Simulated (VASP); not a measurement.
Wanted: the native input for a VASP 6.6.1 run.

```
Task                   : single point
Functional             : PBE
Potentials or basis    : VASP PAW PBE potentials, release 64 (Pt)
Cutoff                 : 500 eV
k mesh                 : 18 × 18 × 18
Occupations            : gaussian, width 0.1 eV
Spin                   : no spin polarisation
Dipole correction      : no
Further INCAR settings : ALGO = Normal; EDIFF = 1e-06; NBANDS = 11
```

The structure of Pt lies in POSCAR:

```
Pt
1.0
    0.0000000000      1.9848942547      1.9848942547
    1.9848942547      0.0000000000      1.9848942547
    1.9848942547      1.9848942547      0.0000000000
Pt
1
Direct
    0.0000000000      0.0000000000      0.0000000000
```

The input as run:

INCAR

```
SYSTEM = Pt
  ALGO = Normal
  EDIFF = 1E-6
  ENCUT = 500
  GGA = PE
  GGA_COMPAT = .FALSE.
  ISIF = 2
  ISMEAR = 0
  LASPH = .TRUE.
  LCHARG = .FALSE.
  LREAL = .FALSE.
  LWAVE = .FALSE.
  NBANDS = 11
  NELM = 120
  PREC = Accurate
  SIGMA = 0.1
```

KPOINTS

```
k-points
0
G
  18 18 18
  0 0 0
```

Potentials or basis: VASP PAW PBE potentials, release 64 (Pt).

Command:

```bash
$ cat potpaw_PBE.64/Pt/POTCAR > POTCAR
$ mpirun -np 1 vasp_std > vasp.out
```

Results of the run:

The pressure is -0.4 GPa. The band gap on the k mesh is zero (bands 5 and 6 overlap by 2.09 eV).

Caveat: spin-orbit coupling is left out, which moves the levels of the heavy elements.

Run time: 24 s on 1 thread of AMD EPYC (Zen 3), with other jobs on the host, peak memory 0.12 GiB.
